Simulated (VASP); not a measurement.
Wanted: the native input for a VASP 6.6.1 run.

- Task: single point
- Functional: PBE
- Potentials or basis: VASP PAW PBE potentials, release 64 (Cd, S)
- Cutoff: 520 eV
- k mesh: 1 × 1 × 14
- Occupations: gaussian, width 0.05 eV
- Spin: collinear spin
- Starting moments: [0.5, 0.5] μB
- Dipole correction: no
- Further INCAR settings: ALGO = Normal; EDIFF = 1e-06; NBANDS = 20

The structure of CdS lies in POSCAR:

```
CdS
1.0
    9.0000000000      0.0000000000      0.0000000000
    0.0000000000      9.3000000000      0.0000000000
    0.0000000000      0.0000000000      4.6191889430
Cd S
1 1
Direct
    0.5000000000      0.5000000000      0.0000000000
    0.5000000000      0.5000000000      0.4650000000
```

These files were run (other wordings do the same):

INCAR

```
PREC = Accurate
ENCUT = 520
EDIFF = 1E-6
ISMEAR = 0
SIGMA = 0.05
LREAL = F
LASPH = T
NELM = 150
ALGO = Normal
ISIF = 2
LWAVE = F
LCHARG = T
ISPIN = 2
MAGMOM = 0.5 0.5
LORBIT = 11
GGA = PE
LELF = T
LVHAR = T
NBANDS = 20
```

KPOINTS

```
regular mesh
0
Gamma
  1 1 14
```

Potentials or basis: VASP PAW PBE potentials, release 64 (Cd, S).

Run with:

```console
$ cat potpaw_PBE.64/Cd/POTCAR potpaw_PBE.64/S/POTCAR > POTCAR
$ mpirun -np 1 vasp_std > vasp.out
```

It gave:

```yaml
Largest_force: 3.469 eV/Å
Band_gap_on_the_k_mesh: 0.96 eV (least direct gap 1.78 eV)
Net_moment: 0.00 μB per cell
Valence_electrons_inside_the_program's_atomic_spheres: Cd 10.31; S 3.74
```

Run time: 2.3 min on 1 thread of Intel(R) Xeon(R) 6975P-C (Granite Rapids), with other jobs on the host, peak memory 0.55 GiB.
